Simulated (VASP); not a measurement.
A run of VASP 6.6.1 is set up as follows.

The input INCAR:

```
SYSTEM = CsBr
PREC = Accurate
ENCUT = 500
EDIFF = 1E-6
ISMEAR = 0
SIGMA = 0.05
LREAL = .False.
LASPH = .True.
NELM = 120
ALGO = Normal
ISIF = 2
LWAVE = .False.
LCHARG = .True.
GGA = PS
LELF = .True.
LVHAR = .True.
NBANDS = 15
GGA_COMPAT = .False.
```

The input KPOINTS:

```
Automatic mesh
0
Gamma
  6 6 6
  0 0 0
```

POSCAR

```
CsBr
1.0
    4.1342037484      0.0000000000      0.0000000000
    0.0000000000      4.1342037484      0.0000000000
    0.0000000000      0.0000000000      4.1342037484
Cs Br
1 1
Direct
    0.0438974624      0.0000000000      0.0000000000
    0.4269847307      0.5000000000      0.5000000000
```

Potentials or basis: VASP PAW PBE potentials, release 64 (Cs_sv, Br).

The run is started by

```console
$ cat potpaw_PBE.64/Cs_sv/POTCAR potpaw_PBE.64/Br/POTCAR > POTCAR
$ mpirun -np 1 vasp_std > vasp.out
```

**Question.** Predict the pressure.

**Answer.** 3.2 GPa.

**Question.** What does it give for the largest force?

**Answer.** 0.692 eV/Å.

**Question.** Predict the band gap on the k mesh.

**Answer.** 4.55 eV, direct.

Stress tensor (GPa, compression positive):
```
2.33 0.00 0.00
0.00 3.66 0.00
0.00 0.00 3.66
```

Caveat: the PAW data sets were made with another functional, which shifts forces and pressure a little; spin-orbit coupling is left out, which moves the levels of the heavy elements. A k mesh can miss the band edges.

Timing: the PBEsol single point behind this (2 atoms in its input) took 56 s (wall time) on one MPI rank of Intel Xeon 8259CL. The host was shared with other jobs, which can slow a run.
